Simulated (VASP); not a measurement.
Input of a VASP 6.6.1 run:

File POSCAR:

```
CdSe
1.0
    0.0000000000      3.0250000000      3.0250000000
    3.0250000000      0.0000000000      3.0250000000
    3.0250000000      3.0250000000      0.0000000000
Cd Se
1 1
Direct
    0.0000000000      0.0000000000      0.0000000000
    0.2500000000      0.2500000000      0.2500000000
```

The input INCAR.step1:

```
SYSTEM = CdSe
PREC = Accurate ; ENCUT = 550
ISMEAR = 0 ; SIGMA = 0.1
LREAL = .FALSE. ; LASPH = .TRUE.
NELM = 120 ; NBANDS = 16
GGA = PE ; ALGO = Normal
EDIFF = 1E-5 ; LWAVE = .TRUE.
LCHARG = .FALSE. ; GGA_COMPAT = .FALSE.
```

INCAR.step2

```
SYSTEM = CdSe
PREC = Accurate ; ENCUT = 550
EDIFF = 1E-6 ; ISMEAR = 0
SIGMA = 0.1 ; LREAL = .FALSE.
LASPH = .TRUE. ; NELM = 120
ALGO = Normal ; ISIF = 2
LWAVE = .FALSE. ; LCHARG = .FALSE.
METAGGA = R2SCAN ; LMIXTAU = .TRUE.
NBANDS = 16 ; ISTART = 1
GGA_COMPAT = .FALSE.
```

Contents of KPOINTS:

```
Automatic mesh
0
G
  6 6 6
  0 0 0
```

Potentials or basis: VASP PAW PBE potentials, release 64 (Cd, Se).

Launch:

```sh
$ cat potpaw_PBE.64/Cd/POTCAR potpaw_PBE.64/Se/POTCAR > POTCAR
$ cp INCAR.step1 INCAR
$ mpirun -np 1 vasp_std > vasp.out
$ cp INCAR.step2 INCAR
$ mpirun -np 1 vasp_std > vasp.out
```

Q: What does it give for the pressure?

A: 2.6 GPa.

Q: Predict the band gap on the k mesh.

A: 1.12 eV.

Caveat: the PAW data sets were made with another functional, which shifts forces and pressure a little.

Cost: the r2SCAN single point behind this (2 atoms in its input) needed 2.4 min (wall time) on one MPI rank of Intel Xeon 8481C. The host was shared with other jobs, which can slow a run.
